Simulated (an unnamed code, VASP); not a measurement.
# One calculation of CuO, two programs

The input INCAR:

```
PREC = Accurate ; ENCUT = 820
EDIFF = 1E-6 ; ISMEAR = -1
SIGMA = 0.05 ; LREAL = False
LASPH = True ; NELM = 120
ALGO = Normal ; ISIF = 2
LWAVE = False ; LCHARG = False
GGA = RE ; NBANDS = 46
GGA_COMPAT = False
```

File KPOINTS:

```
regular mesh
0
Gamma
  7 7 7
```

The input POSCAR:

```
CuO
1.0
    4.1609370000      0.0000000000      0.0000000000
    0.0000000000      4.1609370000      0.0000000000
    0.0000000000      0.0000000000      3.8876430000
Cu O
3 3
Direct
    0.5000000000      0.0000000000      0.5000000000
    0.0000000000      0.5000000000      0.5000000000
    0.0000000000      0.0000000000      0.0000000000
    0.0000000000      0.0000000000      0.5000000000
    0.5000000000      0.0000000000      0.0000000000
    0.0000000000      0.5000000000      0.0000000000
```

input.yaml

```yaml
crystal:
  lattice:
    - [4.160937, 0.0, 0.0]
    - [0.0, 4.160937, 0.0]
    - [0.0, 0.0, 3.887643]
  atoms:
    - { symbol: Cu, position: [0.5, 0.0, 0.5] }
    - { symbol: Cu, position: [0.0, 0.5, 0.5] }
    - { symbol: Cu, position: [0.0, 0.0, 0.0] }
    - { symbol: O, position: [0.0, 0.0, 0.5] }
    - { symbol: O, position: [0.5, 0.0, 0.0] }
    - { symbol: O, position: [0.0, 0.5, 0.0] }
hamiltonian:
  xc: revpbe
  pseudopotentials: { kind: paw }
kpoints:
  mp_grid: { grid: [7, 7, 7] }
scf:
  occupations: { method: fermi_dirac, width: 0.05 }
  n_extra_bands: 15
output:
  forces: true
  stress: true
  eigenvalues: true
  dos: { projected: true, de: 0.05, nscf_kmesh: { grid: [11, 11, 11] } }
```

Alike in both runs: functional revPBE; k mesh 7 × 7 × 7; occupations fermi-dirac, width 0.05 eV; no spin polarisation.

```csv
,VASP,unnamed code
version,VASP 6.6.1,unnamed code
potentials or method,"VASP PAW PBE potentials, release 64 (Cu_sv_GW, O)",unnamed-code PAW
plane-wave cutoff (eV),820,420
valence electrons in the cell,75,75
task,single point,projected density of states
```

```tsv
	VASP	unnamed code	unnamed code less VASP
gap on the k mesh at the Fermi level (eV)	none	none	-
pressure (GPa)	4.7	5.3	+0.64
traceless stress, the component that is largest in VASP (GPa)	0.28	0.25	-0.035
```

VASP's potentials were made for PBE, not for revPBE. A gap of «none» marks a metal or a gap that the smearing closes. The functional is the same, so the differences come from potentials, cutoffs and numerics.

How long it took:

- unnamed code: 12 s of wall time on 2 threads of an Arm Neoverse V2, started by `dft run input.yaml --threads 2 --pin off --max-ram 5632MiB --backend cpu --events-out ev --progress --plain --runs-dir out`.

Each run was timed once on a shared host, so it is rough. A run may also have computed things that aren't shown. The unnamed code was a development build.
